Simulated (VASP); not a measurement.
Here is a VASP 6.6.1 calculation.

INCAR

```
SYSTEM = TiWC
ALGO     = Normal         ! electronic algorithm
DIPOL    = 0.5 0.5 0.452
EDIFF    = 1E-6           ! SCF threshold, eV
ENCUT    = 520            ! plane-wave cutoff, eV
GGA      = PE             ! functional
GGA_COMPAT= .False.      
IDIPOL   = 3            
ISIF     = 2              ! what is computed and relaxed
ISMEAR   = 1              ! smearing method
LASPH    = .True.         ! aspherical terms in the spheres
LCHARG   = .False.        ! write CHGCAR
LDIPOL   = .True.       
LREAL    = .False.        ! projectors in reciprocal space
LWAVE    = .False.        ! write WAVECAR
NBANDS   = 72             ! bands
NELM     = 120            ! most SCF steps
NELMDL   = -8           
PREC     = Accurate       ! precision mode
SIGMA    = 0.1            ! smearing width, eV
```

The input KPOINTS:

```
k-points
0
Gamma
  8 8 1
  0 0 0
```

The input POSCAR:

```
TiWC
1.0
    3.0636050812      0.0000000000      0.0000000000
    0.0000000000      3.0636050812      0.0000000000
    0.0000000000      0.0000000000     26.2314539597
Ti C W
4 4 4
Direct
    0.0000000000      0.0000000000      0.2287330321
    0.5000000000      0.5000000000      0.3094633928
    0.0000000000      0.0000000000      0.3901311138
    0.5000000000      0.5000000000      0.4707341945
    0.5000000000      0.5000000000      0.2287330321
    0.0000000000      0.0000000000      0.3091796358
    0.5000000000      0.5000000000      0.3922834470
    0.0000000000      0.0000000000      0.4883991784
    0.5000000000      0.0000000000      0.5569384298
    0.0000000000      0.5000000000      0.6210172718
    0.5000000000      0.0000000000      0.6845908499
    1.0000000000      0.5000000000      0.7427197609
```

Potentials or basis: VASP PAW PBE potentials, release 64 (Ti_sv, C, W_sv).

Launch:

```sh
$ cat potpaw_PBE.64/Ti_sv/POTCAR potpaw_PBE.64/C/POTCAR potpaw_PBE.64/W_sv/POTCAR > POTCAR
$ mpirun -np 1 vasp_std > vasp.out
```

**Question.** Estimate the largest force.

**Answer.** 1.171 eV/Å.

**Question.** Estimate the band gap on the k mesh.

**Answer.** Zero (bands 60 and 61 overlap by 0.45 eV).

Forces in eV/Å, atoms in the order of the input:
```
Ti   0.000  0.000  1.151
Ti   0.000  0.000  0.007
Ti   0.000  0.000  0.020
Ti   0.000  0.000  0.000
C    0.000  0.000 -1.171
C    0.000  0.000  0.000
C    0.000  0.000 -0.008
C    0.000  0.000 -0.017
W    0.000  0.000 -0.001
W    0.000  0.000 -0.035
W    0.000  0.000  0.007
W    0.000  0.000  0.047
```

Caveat: spin-orbit coupling is left out, which moves the levels of the heavy elements.

Run time: the PBE single point behind this (12 atoms in its input) took 49 min on one MPI rank of virtual AMD Turin. The host was shared with other jobs.
